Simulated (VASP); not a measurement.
Set up this calculation in VASP 6.6.1, as the native input.

```yaml
Task: single point
Functional: PBE
Potentials_or_basis: VASP PAW PBE potentials, release 64 (Ag, Cl)
Cutoff: 520 eV
k_mesh: 8 × 8 × 7
Occupations: fermi-dirac, width 0.05 eV
Spin: no spin polarisation
Dipole_correction: no
Further_INCAR_settings: ALGO = Normal; EDIFF = 1e-06; NBANDS = 26
```

The structure of AgCl lies in POSCAR:

```
AgCl
1.0
    1.8456240398     -5.4814969051      0.0000000000
    1.8456240398      5.4814969051      0.0000000000
    0.0000000000      0.0000000000      3.8710033171
Ag Cl
2 2
Direct
    0.6034446000      0.3965554000      0.2500000000
    0.3965554000      0.6034446000      0.7500000000
    0.1345512700      0.8654487300      0.7500000000
    0.8654487300      0.1345512700      0.2500000000
```

One way to write it, as run:

INCAR

```
PREC = Accurate ; ENCUT = 520
EDIFF = 1E-6 ; ISMEAR = -1
SIGMA = 0.05 ; LREAL = F
LASPH = T ; NELM = 60
ALGO = Normal ; ISIF = 2
LWAVE = F ; LCHARG = F
GGA = PE ; NBANDS = 26
```

KPOINTS

```
Automatic mesh
0
Gamma
  8 8 7
```

Potentials or basis: VASP PAW PBE potentials, release 64 (Ag, Cl).

Launch:

```sh
$ cat potpaw_PBE.64/Ag/POTCAR potpaw_PBE.64/Cl/POTCAR > POTCAR
$ mpirun -np 1 vasp_std > vasp.out
```

It gave:

```yaml
Pressure: 4.0 GPa
Largest_force: 0.037 eV/Å
Band_gap_on_the_k_mesh: 0.46 eV (least direct gap 2.05 eV)
```

Caveat: the cell stands under pressure; semilocal functionals underestimate gaps, and a narrow one can read as zero.

It took 73 s on 1 thread of Intel(R) Xeon(R) 6975P-C (Granite Rapids) (shared host), peak memory 0.33 GiB.
